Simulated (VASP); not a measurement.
Input of a VASP 6.6.1 run:

INCAR

```
PREC     = Accurate       # precision mode
ENCUT    = 520            # plane-wave cutoff, eV
EDIFF    = 1E-6           # SCF threshold, eV
ISMEAR   = -1             # smearing method
SIGMA    = 0.06122561905347299 # smearing width, eV
LREAL    = False          # projectors in reciprocal space
LASPH    = True           # aspherical terms in the spheres
NELM     = 100            # most SCF steps
ALGO     = Normal         # electronic algorithm
ISIF     = 2              # what is computed and relaxed
LWAVE    = False          # write WAVECAR
LCHARG   = False          # write CHGCAR
GGA      = PE             # functional
NBANDS   = 18             # bands
```

Contents of KPOINTS:

```
Automatic mesh
0
Gamma
  38 38 38
```

File POSCAR:

```
Fe2O
1.0
    0.0000000000      2.4657133161      2.4657133161
    2.4657133161      0.0000000000      2.4657133161
    2.4657133161      2.4657133161      0.0000000000
Fe O
2 1
Direct
    0.2500000000      0.2500000000      0.2500000000
    0.7500000000      0.7500000000      0.7500000000
    0.0000000000      0.0000000000      0.0000000000
```

Potentials or basis: VASP PAW PBE potentials, release 64 (Fe, O).

Run with:

```bash
$ cat potpaw_PBE.64/Fe/POTCAR potpaw_PBE.64/O/POTCAR > POTCAR
$ mpirun -np 1 vasp_std > vasp.out
```

(1) What does it give for the pressure?

(2) Estimate the band gap on the k mesh.

## Answers

(1) -3.5 GPa.

(2) zero (bands 11 and 12 overlap by 1.04 eV).

Caveat: the cell stands under tension; the run has no spin polarisation.

Cost: the PBE single point behind this (3 atoms in its input) took 5.5 min (wall time) on one MPI rank of Intel Xeon 6975P-C (Granite Rapids). The host was shared, so the time is rough.
